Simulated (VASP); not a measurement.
A run of VASP 6.6.1:

File INCAR:

```
PREC = Accurate ; ENCUT = 600
EDIFF = 1E-7 ; ISMEAR = 0
SIGMA = 0.02 ; LREAL = False
LASPH = True ; NELM = 120
ALGO = Normal ; ISIF = 3
LWAVE = False ; LCHARG = False
GGA = PE ; IBRION = 2
NSW = 70 ; EDIFFG = -0.004
PSTRESS = 80.0 ; GGA_COMPAT = False
NELMIN = 4
```

File KPOINTS:

```
Automatic mesh
0
Gamma
  18 18 18
```

POSCAR

```
C
1.0
    0.0000000000      1.7777349675      1.7777349675
    1.7777349675      0.0000000000      1.7777349675
    1.7777349675      1.7777349675      0.0000000000
C
2
Direct
    0.0000000000      0.0000000000      0.0000000000
    0.2500000000      0.2500000000      0.2500000000
```

Potentials or basis: VASP PAW PBE potentials, release 64 (C).

The run is started by

```bash
$ cat potpaw_PBE.64/C/POTCAR > POTCAR
$ mpirun -np 1 vasp_std > vasp.out
```

Hardware: 1 thread of Intel(R) Xeon(R) Processor (Emerald Rapids), on a shared host.

Q: Estimate the wall time of this run.

A: It took 27 s on 1 thread of Intel(R) Xeon(R) Processor (Emerald Rapids) (shared host), peak memory 0.13 GiB. Counts: scf iterations 24, k points 195, ion steps 3.
